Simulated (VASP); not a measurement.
# Fe in VASP: single point with PBE

Aim: the single point of Fe with PBE.

All numbers are computed with VASP 6.6.1; they aren't measurements. Logs are shortened: lines on timing, memory, paths and dates and some standing lists are left out, and cuts for length are marked.

**1. The cell of the first run**

The cell holds a slab with vacuum, 1 atom: a = 2.550 Å, b = 2.550 Å, c = 12.000 Å, α = 90.00°, β = 90.00°, γ = 90.00°.

**2. Single point, PBE, non-collinear spin, typed start**

File INCAR:

```
PREC = Accurate ; ENCUT = 520
EDIFF = 1E-6 ; ISMEAR = -1
SIGMA = 0.1 ; LREAL = False
LASPH = True ; NELM = 200
ALGO = Normal ; ISIF = 2
LWAVE = False ; LCHARG = False
LNONCOLLINEAR = True ; MAGMOM = 2.121 0 2.121
LORBIT = 11 ; LMAXMIX = 4
GGA = PE ; NBANDS = 19
GGA_COMPAT = False ; NELMDL = -8
```

File KPOINTS:

```
regular mesh
0
Gamma
  4 4 1
```

File POSCAR:

```
Fe
1.0
    2.5500000000      0.0000000000      0.0000000000
    0.0000000000      2.5500000000      0.0000000000
    0.0000000000      0.0000000000     12.0000000000
Fe
1
Direct
    0.0000000000      0.0000000000      0.5000000000
```

Potentials or basis: VASP PAW PBE potentials, release 64 (Fe).

Run with:

```
> cat potpaw_PBE.64/Fe/POTCAR > POTCAR
> mpirun -np 1 vasp_ncl > vasp.out
```

OUTCAR:

```text
PREC = Accurate
   ENCUT = 520
   EDIFF = 1E-6
   ISMEAR = -1
   LREAL = False
   LASPH = True
   NELM = 200
   ISIF = 2
   LNONCOLLINEAR = True
   LORBIT = 11
   GGA = PE
   NELMDL = -8

 ion  position               nearest neighbor table
   1  0.000  0.000  0.500-

  LATTYP: Found a simple tetragonal cell.
 ALAT       =     2.5500000000
 C/A-ratio  =     4.7058823529

  Lattice vectors:

 A1 = (   2.5500000000,   0.0000000000,   0.0000000000)
 A2 = (   0.0000000000,   2.5500000000,   0.0000000000)
 A3 = (   0.0000000000,   0.0000000000,  12.0000000000)

Analysis of symmetry for initial positions (statically):
=====================================================================
 Subroutine PRICEL returns:
 Original cell was already a primitive cell.

 Routine SETGRP: Setting up the symmetry group for a
 simple tetragonal supercell.

 Subroutine GETGRP returns: Found 16 space group operations
 (whereof 16 operations were pure point group operations)
 out of a pool of 16 trial point group operations.

The static configuration has the point symmetry D_4h.

Analysis of symmetry for dynamics (positions and initial velocities):
=====================================================================
 Subroutine PRICEL returns:
 Original cell was already a primitive cell.

 Routine SETGRP: Setting up the symmetry group for a
 simple tetragonal supercell.

 Subroutine GETGRP returns: Found 16 space group operations
 (whereof 16 operations were pure point group operations)
 out of a pool of 16 trial point group operations.

The dynamic configuration has the point symmetry D_4h.

Analysis of structural, dynamic, and magnetic symmetry:
=====================================================================
 Subroutine PRICEL returns:
 Original cell was already a primitive cell.

 Routine SETGRP: Setting up the symmetry group for a
 simple tetragonal supercell.

 Subroutine GETGRP returns: Found  2 space group operations
 (whereof  2 operations were pure point group operations)
 out of a pool of 16 trial point group operations.

The overall configuration has the point symmetry S_2 .

 Subroutine INISYM returns: Found  2 space group operations
 (whereof  2 operations are pure point group operations),
 and found     1 'primitive' translations

----------------------------------------------------------------------------------------

                                     Primitive cell

  volume of cell :      78.0300

  direct lattice vectors                    reciprocal lattice vectors
     2.550000000  0.000000000  0.000000000     0.392156863  0.000000000  0.000000000
     0.000000000  2.550000000  0.000000000     0.000000000  0.392156863  0.000000000
     0.000000000  0.000000000 12.000000000     0.000000000  0.000000000  0.083333333

  length of vectors
     2.550000000  2.550000000 12.000000000     0.392156863  0.392156863  0.083333333

  position of ions in fractional coordinates (direct lattice)
     0.000000000  0.000000000  0.500000000

  ion indices of the primitive-cell ions
   primitive index   ion index
                 1           1

----------------------------------------------------------------------------------------

 KPOINTS: regular mesh

Automatic generation of k-mesh.
 Grid dimensions read from file:
 generate k-points for:    4    4    1

 Generating k-lattice:

  Cartesian coordinates                     Fractional coordinates (reciprocal lattice)
     0.098039216  0.000000000  0.000000000     0.250000000  0.000000000  0.000000000
     0.000000000  0.098039216  0.000000000     0.000000000  0.250000000  0.000000000
     0.000000000  0.000000000  0.083333333     0.000000000  0.000000000  1.000000000

  Length of vectors
     0.098039216  0.098039216  0.083333333

  Shift w.r.t. Gamma in fractional coordinates (k-lattice)
     0.000000000  0.000000000  0.000000000

 Subroutine IBZKPT returns following result:
 ===========================================

 Found     10 irreducible k-points:

 Following reciprocal coordinates:
            Coordinates               Weight
  0.000000  0.000000  0.000000      1.000000
  0.250000  0.000000  0.000000      2.000000
  0.000000  0.250000  0.000000      2.000000
  0.500000  0.000000  0.000000      1.000000
  0.000000  0.500000  0.000000      1.000000
  0.250000  0.250000  0.000000      2.000000
 -0.250000  0.250000  0.000000      2.000000
  0.500000  0.250000  0.000000      2.000000
 -0.250000  0.500000  0.000000      2.000000
  0.500000  0.500000  0.000000      1.000000
   k-points           NKPTS =     10   k-points in BZ     NKDIM =     10   number of bands    NBANDS=     19
   number of dos      NEDOS =    301   number of ions     NIONS =      1
   total plane-waves  NPLWV =  36000
   dimension x,y,z NGX =    20 NGY =   20 NGZ =   90
   dimension x,y,z NGXF=    40 NGYF=   40 NGZF=  180
   ions per type =               1
   NGX,Y,Z   is equivalent  to a cutoff of  13.04, 13.04, 12.47 a.u.
   NGXF,Y,Z  is equivalent  to a cutoff of  26.08, 26.08, 24.94 a.u.
 SYSTEM =  unknown system
   PREC   = accura    normal or accurate (medium, high low for compatibility)
   ISTART =      0    job   : 0-new  1-cont  2-samecut
   ICHARG =      2    charge: 1-file 2-atom 10-const
   ISPIN  =      1    spin polarized calculation?
   LNONCOLLINEAR =      T non collinear calculations
   LSORBIT =      F    spin-orbit coupling
   LASPH  =      T    aspherical Exc in radial PAW
   ENCUT  =  520.0 eV  38.22 Ry    6.18 a.u.   4.74  4.74 22.31*2*pi/ulx,y,z
   NELM   =    200;   NELMIN=  2; NELMDL= -8     # of ELM steps
   EDIFF  = 0.1E-05   stopping-criterion for ELM
   LREAL  =      F    real-space projection
   EDIFFG = 0.1E-04   stopping-criterion for IOM
   NSW    =      0    number of steps for IOM
   IBRION =     -1    ionic relax: 0-MD 1-quasi-New 2-CG
   NFREE  =      0    steps in history (QN), initial steepest desc. (CG)
   ISIF   =      2    stress and relaxation
   ISYM   =      2    0-nonsym 1-usesym 2-fastsym
   POTIM  = 0.5000    time-step for ionic-motion
   TEBEG  =    0.0;   TEEND  =   0.0 temperature during run
   PSTRESS=    0.0 pullay stress
   NELECT =       8.0000    total number of electrons
   NUPDOWN=      -1.0000    fix difference up-down
   EMIN   =  10.00;   EMAX   =-10.00  energy-range for DOS
   EFERMI =   0.00;   METHOD = LEGACY
   ISMEAR =    -1;   SIGMA  =   0.10  broadening in eV -4-tet -1-fermi 0-gaus
   EFERMI_NEDOS =   21; number of points for ismear=-14 and -15
   IALGO  =     38    algorithm
   IMIX   =      4    mixing-type and parameters
     AMIX     =   0.40;   BMIX     =  1.00
     AMIX_MAG =   1.60;   BMIX_MAG =  1.00
  volume/ion in A,a.u.               =      78.03       526.57
  Fermi-wavevector in a.u.,A,eV,Ry     =   0.766216  1.447937  7.987793  0.587086
  Thomas-Fermi vector in A             =   1.866506
   LORBIT       =     11    0 simple, 1 ext, 2 COOP (PROOUT), +10 PAW based schemes
   GGA     = PE    functional components
   LHFCALC =     F    Hartree Fock is set to
   AEXX    =    0.0000 exact exchange contribution
   IVDW    =     0    specifies the selected vdW correction
   LEPSILON=     F    determine dielectric tensor
   LRPA    =     F    only Hartree local field effects (RPA)
  energy-cutoff  :      520.00
  volume of cell :       78.03
 maximum number of plane-waves:      4236
 NGX is ok and might be reduce to    20
   NGX =  9   NGY =  9   NGZ = 45

 number of electron       7.9999997 magnetization       2.2134093     -0.0001940      2.2113660

 number of electron       7.9999997 magnetization       2.2131651      0.0002967      2.2117681

 Free energy of the ion-electron system (eV)
  ---------------------------------------------------
  ext. energy  EPLUGINS =         0.00000000
  ---------------------------------------------------
  free energy    TOTEN  =        -6.28240080 eV

  energy without entropy =       -6.23049957  energy(sigma->0) =       -6.25645018

 E-fermi :  -2.5605     XC(G=0):  -3.6341

 val. band max:       -2.5682330916   @ k =  -0.2500   0.2500   0.0000
 cond. band min:      -2.3270159263   @ k =   0.0000   0.0000   0.0000
 fundamental gap:      0.2412171653
 Fermi energy:        -2.5604881206

 k-point     1 :       0.0000    0.0000    0.0000
  band No.  band energies     occupation
      1      -7.8683      1.00000
      2      -7.2331      1.00000
      3      -6.0695      1.00000
      4      -5.5682      1.00000
      5      -4.2291      1.00000
      6      -4.2288      1.00000
[... 11 lines left out ...]
     18       2.7553      0.00000
     19       3.4378      0.00000

 k-point     2 :       0.2500    0.0000    0.0000
  band No.  band energies     occupation
      1      -6.6422      1.00000
      2      -5.7313      1.00000
      3      -5.3054      1.00000
      4      -5.1719      1.00000
      5      -5.1476      1.00000
      6      -4.1773      1.00000
[... 11 lines left out ...]
     18       4.3260      0.00000
     19       4.7666      0.00000

 k-point     3 :       0.0000    0.2500    0.0000
  band No.  band energies     occupation
      1      -6.6422      1.00000
      2      -5.7313      1.00000
      3      -5.3053      1.00000
      4      -5.1719      1.00000
      5      -5.1476      1.00000
      6      -4.1773      1.00000
[... 11 lines left out ...]
     18       4.3260      0.00000
     19       4.7666      0.00000

 k-point     4 :       0.5000    0.0000    0.0000
  band No.  band energies     occupation
      1      -6.0036      1.00000
      2      -5.7621      1.00000
      3      -4.8227      1.00000
      4      -4.5638      1.00000
      5      -4.1097      1.00000
      6      -3.8878      1.00000
[... 11 lines left out ...]
     18       5.6245      0.00000
     19       6.6546      0.00000

 k-point     5 :       0.0000    0.5000    0.0000
  band No.  band energies     occupation
      1      -6.0037      1.00000
      2      -5.7621      1.00000
      3      -4.8227      1.00000
      4      -4.5638      1.00000
      5      -4.1098      1.00000
      6      -3.8878      1.00000
[... 11 lines left out ...]
     18       5.6245      0.00000
     19       6.6494      0.00000

 k-point     6 :       0.2500    0.2500    0.0000
  band No.  band energies     occupation
      1      -5.7143      1.00000
      2      -5.1377      1.00000
      3      -5.1010      1.00000
      4      -4.8712      1.00000
      5      -4.7768      1.00000
      6      -4.4258      1.00000
[... 11 lines left out ...]
     18       5.8696      0.00000
     19       6.1619      0.00000

 k-point     7 :      -0.2500    0.2500    0.0000
  band No.  band energies     occupation
      1      -5.7144      1.00000
      2      -5.1374      1.00000
      3      -5.1011      1.00000
      4      -4.8712      1.00000
      5      -4.7771      1.00000
      6      -4.4257      1.00000
[... 11 lines left out ...]
     18       5.8696      0.00000
     19       6.1619      0.00000

 k-point     8 :       0.5000    0.2500    0.0000
  band No.  band energies     occupation
      1      -5.7437      1.00000
      2      -5.5433      1.00000
      3      -5.0861      1.00000
      4      -4.7715      1.00000
      5      -4.2289      1.00000
      6      -3.3939      0.99976
[... 11 lines left out ...]
     18       6.7397      0.00000
     19       8.1275      0.00000

 k-point     9 :      -0.2500    0.5000    0.0000
  band No.  band energies     occupation
      1      -5.7437      1.00000
      2      -5.5433      1.00000
      3      -5.0861      1.00000
      4      -4.7715      1.00000
      5      -4.2289      1.00000
      6      -3.3939      0.99976
[... 11 lines left out ...]
     18       6.7397      0.00000
     19       8.1672      0.00000

 k-point    10 :       0.5000    0.5000    0.0000
  band No.  band energies     occupation
      1      -6.4652      1.00000
      2      -5.3184      1.00000
      3      -5.3181      1.00000
      4      -4.7650      1.00000
      5      -4.1314      1.00000
      6      -2.8397      0.94224
[... 11 lines left out ...]
     18       8.5868      0.00000
     19       9.0003      0.00000

------------------------ aborting loop because EDIFF is reached ----------------------------------------

  FORCE on cell =-STRESS in cart. coord.  units (eV):
  Direction    XX          YY          ZZ          XY          YZ          ZX
  --------------------------------------------------------------------------------------
  -------------------------------------------------------------------------------------
  Total       -2.0508791     -2.0509165     -0.0004861     -0.0002256      0.0000534      0.0000683
  in kB      -42.1103675    -42.1111361     -0.0099815     -0.0046318      0.0010964      0.0014021
  external PRESSURE =     -28.0771617 kB  Pullay stress =       0.0000000 kB

 VOLUME and BASIS-vectors are now :
 -----------------------------------------------------------------------------
  energy-cutoff  :      520.00
  volume of cell :       78.03
      direct lattice vectors                 reciprocal lattice vectors
     2.550000000  0.000000000  0.000000000     0.392156863  0.000000000  0.000000000
     0.000000000  2.550000000  0.000000000     0.000000000  0.392156863  0.000000000
     0.000000000  0.000000000 12.000000000     0.000000000  0.000000000  0.083333333

 POSITION                                       TOTAL-FORCE (eV/Angst)
 -----------------------------------------------------------------------------------
      0.00000      0.00000      6.00000         0.000000      0.000000      0.000000
 -----------------------------------------------------------------------------------
    total drift:                                0.000000      0.000000     -0.000000

  FREE ENERGIE OF THE ION-ELECTRON SYSTEM (eV)
  ---------------------------------------------------
  free  energy   TOTEN  =        -6.2824008019 eV

  energy  without entropy=       -6.2304995679  energy(sigma->0) =       -6.25645018

 total charge

# of ion       s       p       d       tot
------------------------------------------
    1        0.452   0.196   6.117   6.765

 magnetization (x)

# of ion       s       p       d       tot
------------------------------------------
    1        0.036  -0.005   2.137   2.168

 magnetization (y)

# of ion       s       p       d       tot
------------------------------------------
    1        0.000  -0.000   0.000   0.000

 magnetization (z)

# of ion       s       p       d       tot
------------------------------------------
    1        0.036  -0.005   2.136   2.167
```

It took 2.3 min on 1 thread of Intel Xeon (Emerald Rapids), shared host; peak memory 0.33 GiB.

What came out:

```yaml
Free_energy: -6.2824 eV
Band_gap_on_the_k_mesh: zero (bands 8 and 9 overlap by 1.14 eV)
Net_moment: 3.13 μB per cell
Valence_electrons_inside_the_program's_atomic_spheres: Fe 6.76
```

Moments on the atoms (μB; x, y, z):
```
Fe  2.17 0.00 2.17
```

Caveat: the k points lie up to 0.62 Å⁻¹ apart, too coarse for converged energies and pressures of a metal; there is no dipole correction, which matters where the two faces differ.

The gap in the log of VASP goes by the Fermi energy; the results here count the filled bands.